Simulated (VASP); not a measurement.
Wanted: the native input for a VASP 6.6.1 run.

```yaml
Task: single point
Functional: r2SCAN
Potentials_or_basis: VASP PAW PBE potentials, release 64 (Ta_pv, N)
Cutoff: 660 eV
k_mesh: 7 × 7 × 7
Occupations: gaussian, width 0.05 eV
Spin: collinear spin
Starting_moments: "[0.02, 0.0] μB"
Hubbard_terms: Ta d U = 4.0 eV
Dipole_correction: no
Further_INCAR_settings: ALGO = Normal; EDIFF = 1e-06; NBANDS = 19
```

TaN:

```
Ta N
1.0
     0.00000    2.17900    2.17900
     2.17900    0.00000    2.17900
     2.17900    2.17900    0.00000
Ta N
1 1
Direct
  0.50000 0.50000 0.50000
  0.00000 0.00000 0.00000
```

One way to write it, as run:

POSCAR

```
TaN
1.0
    0.0000000000      2.1790013100      2.1790013100
    2.1790013100      0.0000000000      2.1790013100
    2.1790013100      2.1790013100      0.0000000000
Ta N
1 1
Direct
    0.5000000000      0.5000000000      0.5000000000
    0.0000000000      0.0000000000      0.0000000000
```

INCAR.step1

```
ALGO     = Normal         # electronic algorithm
EDIFF    = 1E-5           # SCF threshold, eV
ENCUT    = 660            # plane-wave cutoff, eV
GGA      = PE             # functional
GGA_COMPAT= False        
ISMEAR   = 0              # smearing method
ISPIN    = 2              # spin polarisation
LASPH    = True           # aspherical terms in the spheres
LCHARG   = False          # write CHGCAR
LDAU     = True           # DFT+U
LDAUJ    = 0 0          
LDAUL    = 2 -1           # shell
LDAUTYPE = 2            
LDAUU    = 4 0            # U, eV
LMAXMIX  = 4              # l up to which the mixer works
LREAL    = False          # projectors in reciprocal space
LWAVE    = True           # write WAVECAR
MAGMOM   = 0.02 0         # initial moments
NBANDS   = 19             # bands
NELM     = 200            # most SCF steps
PREC     = Accurate       # precision mode
SIGMA    = 0.05           # smearing width, eV
```

INCAR.step2

```
ALGO     = Normal         # electronic algorithm
EDIFF    = 1E-6           # SCF threshold, eV
ENCUT    = 660            # plane-wave cutoff, eV
GGA_COMPAT= False        
ISIF     = 2              # what is computed and relaxed
ISMEAR   = 0              # smearing method
ISPIN    = 2              # spin polarisation
ISTART   = 1            
LASPH    = True           # aspherical terms in the spheres
LCHARG   = True           # write CHGCAR
LDAU     = True           # DFT+U
LDAUJ    = 0 0          
LDAUL    = 2 -1           # shell
LDAUPRINT= 1            
LDAUTYPE = 2            
LDAUU    = 4 0            # U, eV
LELF     = True           # ELF
LMAXMIX  = 4              # l up to which the mixer works
LMIXTAU  = True         
LORBIT   = 11             # projections on sites
LREAL    = False          # projectors in reciprocal space
LVHAR    = True         
LWAVE    = False          # write WAVECAR
MAGMOM   = 0.02 0         # initial moments
METAGGA  = R2SCAN         # meta-GGA
NBANDS   = 19             # bands
NELM     = 200            # most SCF steps
PREC     = Accurate       # precision mode
SIGMA    = 0.05           # smearing width, eV
```

KPOINTS

```
k-points
0
Gamma
  7 7 7
```

Potentials or basis: VASP PAW PBE potentials, release 64 (Ta_pv, N).

The run is started by

```bash
$ cat potpaw_PBE.64/Ta_pv/POTCAR potpaw_PBE.64/N/POTCAR > POTCAR
$ cp INCAR.step1 INCAR
$ mpirun -np 1 vasp_std > vasp.out
$ cp INCAR.step2 INCAR
$ mpirun -np 1 vasp_std > vasp.out
```

Results of the run:

The pressure is 24.8 GPa. The band gap on the k mesh is zero (filled and empty bands overlap), the net moment is 0.00 μB per cell and the valence electrons inside the program's atomic spheres are Ta 8.89; N 3.85.

Caveat: the cell stands under pressure; the PAW data sets were made with another functional, which shifts forces and pressure a little; spin-orbit coupling is left out, which moves the levels of the heavy elements.

It took 110 s on 1 thread of Intel Xeon 8481C (shared host), peak memory 0.2 GiB.
